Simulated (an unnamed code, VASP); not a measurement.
## One calculation of Be4ZnTe, two programs

```xyz
6
Lattice="3.2635 -1.8488 0.0000 3.2635 1.8488 0.0000 -0.4060 0.0000 7.2265" Properties=species:S:1:pos:R:3 pbc="T T T"
Be    2.4412    0.0000    3.2693
Be    1.1679    0.0000    1.2037
Be    0.3201    0.0000    3.2898
Be    4.6289    0.0000    2.5525
Zn    4.6543    0.0000    4.7068
Te    5.5382    0.0000    0.0813
```

Change from the starting cell: the structure that the rattled cell fell into.

Alike in both runs: task relaxation of cell and atoms; functional PBE; k mesh 10 × 10 × 4; occupations gaussian, width 0.1 eV; no spin polarisation.

```csv
,VASP,unnamed code
version,VASP 6.6.1,unnamed code
potentials or method,"VASP PAW PBE potentials, release 64 (Be, Zn, Te)","scalar-relativistic, plane waves, PAW"
plane-wave cutoff (eV),600,420
valence electrons in the cell,26,36
```

The unnamed code gave:

- gap on the k mesh at the Fermi level, each at its own relaxed structure (eV): none
- relaxed volume (Å³/atom): 14.59
- relaxed length of the cell vector where the two differ most in proportion (Å): 7.278

Question: Estimate VASP's values.

Answer: gap on the k mesh at the Fermi level, each at its own relaxed structure (eV): none; relaxed volume (Å³/atom): 14.63; relaxed length of the cell vector where the two differ most in proportion (Å): 7.285.

A gap of «none» marks a metal or a gap that the smearing closes. VASP's potentials hold 26 valence electrons a cell and the unnamed code's 36, so a difference there can come from the potentials and not from the codes.

Spin-orbit coupling is off throughout.

Run times:

- unnamed code: 58 s of wall time on 1 thread of an Intel Xeon 6975P-C (Granite Rapids), started by `dft run input.yaml --threads 1 --pin off --max-ram 2560MiB --backend cpu --events-out ev --progress --plain --runs-dir out`.

Each run was timed once on a shared host, so it is rough. The unnamed code's time covers its whole relaxation, of 5 steps. The unnamed code was a development build.
